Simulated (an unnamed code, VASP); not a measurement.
**Nb3Sn in VASP and in the unnamed code**

File INCAR:

```
SYSTEM = Nb3Sn
  PREC = Accurate
  ENCUT = 520
  EDIFF = 1E-6
  ISMEAR = 1
  SIGMA = 0.0366
  LREAL = .False.
  LASPH = .True.
  NELM = 150
  ALGO = Normal
  ISIF = 2
  LWAVE = .False.
  LCHARG = .False.
  LNONCOLLINEAR = .True.
  MAGMOM = 0 0 0 0 0 0 0 0 0 0 0 0 0 0 0 0 0 0 0 0 0 0 0 0
  LORBIT = 11
  LSORBIT = .True.
  GGA_COMPAT = .False.
  LORBMOM = .True.
  LMAXMIX = 4
  GGA = PS
  NBANDS = 124
```

KPOINTS

```
regular mesh
0
Gamma
  5 5 5
  0 0 0
```

POSCAR

```
Nb3Sn
1.0
    5.3468290000      0.0000000000      0.0000000000
    0.0000000000      5.3468290000      0.0000000000
    0.0000000000      0.0000000000      5.3468290000
Nb Sn
6 2
Direct
    0.2500000000      0.0000000000      0.5000000000
    0.5000000000      0.7500000000      0.0000000000
    0.7500000000      0.0000000000      0.5000000000
    0.5000000000      0.2500000000      0.0000000000
    0.0000000000      0.5000000000      0.7500000000
    0.0000000000      0.5000000000      0.2500000000
    0.0000000000      0.0000000000      0.0000000000
    0.5000000000      0.5000000000      0.5000000000
```

Input for the unnamed code:

```yaml
crystal:
  lattice:
    - [5.346829, 0.0, 0.0]
    - [0.0, 5.346829, 0.0]
    - [0.0, 0.0, 5.346829]
  atoms:
    - { symbol: Nb, position: [0.25, 0.0, 0.5] }
    - { symbol: Nb, position: [0.5, 0.75, 0.0] }
    - { symbol: Nb, position: [0.75, 0.0, 0.5] }
    - { symbol: Nb, position: [0.5, 0.25, 0.0] }
    - { symbol: Nb, position: [0.0, 0.5, 0.75] }
    - { symbol: Nb, position: [0.0, 0.5, 0.25] }
    - { symbol: Sn, position: [0.0, 0.0, 0.0] }
    - { symbol: Sn, position: [0.5, 0.5, 0.5] }
  symmetry: { tolerance: 0.0003 }
kpoints:
  mp_grid: { grid: [5, 5, 5], shift: [0, 0, 0] }
  band_path:
    path:
      - [0.0, 0.0, 0.0]
      - [0.0, 0.5, 0.0]
      - [0.5, 0.5, 0.0]
      - [0.0, 0.0, 0.0]
      - [0.5, 0.5, 0.5]
      - [0.0, 0.5, 0.0]
    npoints: 10
magnetization:
  noncollinear: true
  spin_orbit: true
scf:
  occupations: { method: methfessel_paxton, width: 0.0366 }
  lower_state_search: "off"
  max_iter: 200
hamiltonian:
  pseudopotentials: { kind: paw_fr }
  xc: pbesol
basis:
  ecutwfc: 420
  fft_grid_basis: typed
output:
  forces: true
  stress: true
  eigenvalues: true
  bader: true
  populations: true
  elf: true
  write_potential: true
  volumetric_format: npy
  dos:
    e_range: [-12, 8]
    de: 0.05
    projected: { site_lists: { Nb: [Nb], Sn: [Sn] } }
    method: { smearing: { sigma: 0.1, scheme: gaussian } }
checkpoint:
  read: saved_state
```

Alike in both runs: task single point; functional PBEsol; k mesh 5 × 5 × 5; occupations methfessel-paxton of order 1, width 0.0366 eV; non-collinear spin, spin-orbit coupling.

|  | VASP | unnamed code |
| --- | --- | --- |
| version | VASP 6.6.1 | unnamed code |
| potentials or method | VASP PAW PBE potentials, release 64 (Nb_sv, Sn_d) | PAW plane waves |
| plane-wave cutoff (eV) | 520 | 420 |
| valence electrons in the cell | 106 | 106 |

The unnamed code gave:

* pressure (GPa): -8.1

**Question.** Estimate VASP's values.

**Answer.** Pressure (GPa): -8.3.

VASP's potentials were made for PBE, not for PBEsol.
